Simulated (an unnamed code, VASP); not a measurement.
# Cs: VASP beside the unnamed code

```
CELL_PARAMETERS angstrom
5.56631 0.00000 0.00000
-2.78315 4.82056 0.00000
0.00000 0.00000 9.25848
ATOMIC_POSITIONS crystal
Cs 0.33333 0.66667 0.25000
Cs 0.66667 0.33333 0.75000
```

Alike in both runs: task relaxation of cell and atoms; functional PBEsol; k mesh 12 × 12 × 6; occupations gaussian, width 0.1 eV; no spin polarisation.

|  | VASP | unnamed code |
| --- | --- | --- |
| version | VASP 6.6.1 | unnamed code |
| potentials or method | VASP PAW PBE potentials, release 64 (Cs_sv) | scalar-relativistic, plane waves, PAW |
| plane-wave cutoff (eV) | 500 | 420 |
| valence electrons in the cell | 18 | 18 |

The unnamed code gave:

```
gap on the k mesh at the Fermi level, each at its own relaxed structure (eV)  : none
relaxed volume (Å³/atom)                                                      : 109.49
relaxed length of the cell vector where the two differ most in proportion (Å) : 8.773
```

Estimate VASP's values.

gap on the k mesh at the Fermi level, each at its own relaxed structure (eV): none; relaxed volume (Å³/atom): 108.85; relaxed length of the cell vector where the two differ most in proportion (Å): 8.725.

VASP's potentials were made for PBE, not for PBEsol. A gap of «none» marks a metal or a gap that the smearing closes.

Neither program's run includes spin-orbit coupling.
